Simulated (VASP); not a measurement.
Set up this calculation in VASP 6.6.1, as the native input.

```yaml
Task: single point
Functional: PBEsol
Potentials_or_basis: VASP PAW PBE potentials, release 64 (Y_sv, Ge_d)
Cutoff: 500 eV
k_mesh: 6 × 6 × 6
Occupations: gaussian, width 0.1 eV
Spin: no spin polarisation
Dipole_correction: no
Further_INCAR_settings: ALGO = Normal; EDIFF = 1e-06; NBANDS = 32
```

The structure of Y3Ge lies in POSCAR:

```
Y3Ge
1.0
   -2.2977532271      2.2977532271      5.1667389668
    2.2977532271     -2.2977532271      5.1667389668
    2.2977532271      2.2977532271     -5.1667389668
Y Ge
3 1
Direct
    0.7500000000      0.2500000000      0.5000000000
    0.2500000000      0.7500000000      0.5000000000
    0.5000000000      0.5000000000      0.0000000000
    0.0000000000      0.0000000000      0.0000000000
```

This cell differs from its parent crystal: Sn replaced by Ge, lengths x 0.984, strained.

One way to write it, as run:

INCAR

```
SYSTEM = Y3Ge
  PREC = Accurate
  ENCUT = 500
  EDIFF = 1E-6
  ISMEAR = 0
  SIGMA = 0.1
  LREAL = .FALSE.
  LASPH = .TRUE.
  NELM = 120
  ALGO = Normal
  ISIF = 2
  LWAVE = .FALSE.
  LCHARG = .FALSE.
  GGA = PS
  NBANDS = 32
  GGA_COMPAT = .FALSE.
```

KPOINTS

```
regular mesh
0
G
  6 6 6
  0 0 0
```

Potentials or basis: VASP PAW PBE potentials, release 64 (Y_sv, Ge_d).

Launch:

```sh
$ cat potpaw_PBE.64/Y_sv/POTCAR potpaw_PBE.64/Ge_d/POTCAR > POTCAR
$ mpirun -np 1 vasp_std > vasp.out
```

It gave:

```json
{"Pressure": "-3.9 GPa", "Band gap on the k mesh": "zero (an odd number of electrons rules out a gap without spin polarisation)"}
```

Caveat: the cell differs from its parent crystal (Sn replaced by Ge, lengths x 0.984, strained); the cell stands under tension; the PAW data sets were made with another functional, which shifts forces and pressure a little.

It took 3.1 min on 1 thread of Intel(R) Xeon(R) Processor (Emerald Rapids) (shared host), peak memory 0.39 GiB.
